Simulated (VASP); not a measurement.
Here is a VASP 6.6.1 calculation.

File INCAR:

```
ALGO = Normal
EDIFF = 1E-6
ENCUT = 600
GGA = PE
GGA_COMPAT = False
ISIF = 2
ISMEAR = 0
LASPH = True
LCHARG = False
LREAL = False
LWAVE = False
NBANDS = 26
NELM = 120
PREC = Accurate
SIGMA = 0.1
```

Contents of KPOINTS:

```
k-points
0
Gamma
  6 6 4
```

POSCAR

```
Nb2SbN
1.0
    3.8210564400      0.0000000000      0.0000000000
   -1.9105282200      3.3091319500      0.0000000000
    0.0000000000      0.0000000000      5.2235536800
Nb Sb N
2 1 1
Direct
    0.3333333300      0.6666666700      0.2343760000
    0.6666666700      0.3333333300      0.7656240000
    0.0000000000      0.0000000000      0.0000000000
    0.0000000000      0.0000000000      0.5000000000
```

Potentials or basis: VASP PAW PBE potentials, release 64 (Nb_sv, Sb, N).

Run with:

```sh
$ cat potpaw_PBE.64/Nb_sv/POTCAR potpaw_PBE.64/Sb/POTCAR potpaw_PBE.64/N/POTCAR > POTCAR
$ mpirun -np 1 vasp_std > vasp.out
```

Question: What does it give for the largest force?

Answer: 5.482 eV/Å.

Question: Estimate the pressure.

Answer: 18.7 GPa.

Forces on the atoms (eV/Å):
```
Nb   0.000  0.000  5.482
Nb   0.000  0.000 -5.482
Sb   0.000  0.000  0.000
N    0.000  0.000  0.000
```

Caveat: the stress differs along the axes, from 15 to 21 GPa; forces of over 1 eV/Å act on the atoms, so gaps and moduli don't describe the material at rest.

Cost: the PBE single point behind this (4 atoms in its input) needed 62 s of wall time on one MPI rank of Intel Xeon 8481C. The host was shared, so the time is rough.
